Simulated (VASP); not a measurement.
Wanted: the native input for a VASP 6.6.1 run.

```yaml
Task: single point
Functional: r2SCAN
Potentials_or_basis: VASP PAW PBE potentials, release 64 (V_sv, Se, Ag, N)
Cutoff: 520 eV
k_mesh: 5 × 5 × 4
Occupations: fermi-dirac, width 0.1 eV
Spin: no spin polarisation
Dipole_correction: no
Further_INCAR_settings: ALGO = Normal; EDIFF = 1e-07; NBANDS = 46
```

Crystal: VAgSe6N2.

```
V Se Ag N
1.0
     6.14792    0.00000    0.00000
     3.07396   -5.34315    0.00000
     1.95914    0.00000   -6.48082
V Se Ag N
1 6 1 2
Cartesian
  3.0740 -1.8487 0.0000
  5.8576 -3.5233 -4.7971
  8.3974 -3.5233 -1.6837
  6.0581 -0.2543 -4.8502
  2.0490 -0.2543 -1.6306
  4.9550 -1.7173 -1.6507
  3.1521 -1.7173 -4.8302
  6.1479 -3.5479 0.0000
  1.9508 0.0000 -5.4141
  6.1562 0.0000 -1.0667
```

These files were run (other wordings do the same):

POSCAR

```
VAgSe6N2
1.0
    6.1479190000      0.0000000000      0.0000000000
    3.0739590000     -5.3431490000      0.0000000000
    1.9591420000      0.0000000000     -6.4808230000
V Se Ag N
1 6 1 2
Direct
    0.3270000000      0.3460000000      0.0000000000
    0.3872000000      0.6594000000      0.7402000000
    0.9534000000      0.6594000000      0.2598000000
    0.7231000000      0.0476000000      0.7484000000
    0.2293000000      0.0476000000      0.2516000000
    0.5641000000      0.3214000000      0.2547000000
    0.1145000000      0.3214000000      0.7453000000
    0.6680000000      0.6640000000      0.0000000000
    0.0511000000      0.0000000000      0.8354000000
    0.9489000000      0.0000000000      0.1646000000
```

INCAR.step1

```
ALGO = Normal
EDIFF = 1E-4
ENCUT = 520
GGA = PE
ISMEAR = -1
LASPH = T
LCHARG = F
LREAL = F
LWAVE = T
NBANDS = 46
NELM = 60
PREC = Accurate
SIGMA = 0.1
```

INCAR.step2

```
ALGO = Normal
EDIFF = 1E-7
ENCUT = 520
ISIF = 2
ISMEAR = -1
ISTART = 1
LASPH = T
LCHARG = F
LMIXTAU = T
LREAL = F
LWAVE = F
METAGGA = R2SCAN
NBANDS = 46
NELM = 60
PREC = Accurate
SIGMA = 0.1
```

KPOINTS

```
k-points
0
Gamma
  5 5 4
```

Potentials or basis: VASP PAW PBE potentials, release 64 (V_sv, Se, Ag, N).

The run is started by

```bash
$ cat potpaw_PBE.64/V_sv/POTCAR potpaw_PBE.64/Se/POTCAR potpaw_PBE.64/Ag/POTCAR potpaw_PBE.64/N/POTCAR > POTCAR
$ cp INCAR.step1 INCAR
$ mpirun -np 1 vasp_std > vasp.out
$ cp INCAR.step2 INCAR
$ mpirun -np 1 vasp_std > vasp.out
```

It gave:

```
Pressure               : -6.4 GPa
Largest force          : 1.440 eV/Å
Band gap on the k mesh : zero (bands 35 and 36 overlap by 0.32 eV)
```

Caveat: the cell stands under tension; the PAW data sets were made with another functional, which shifts forces and pressure a little; the run has no spin polarisation.

Wall time 20 min on 1 thread of Intel(R) Xeon(R) Platinum 8488C (Sapphire Rapids), with other jobs on the host, peak memory 0.57 GiB.
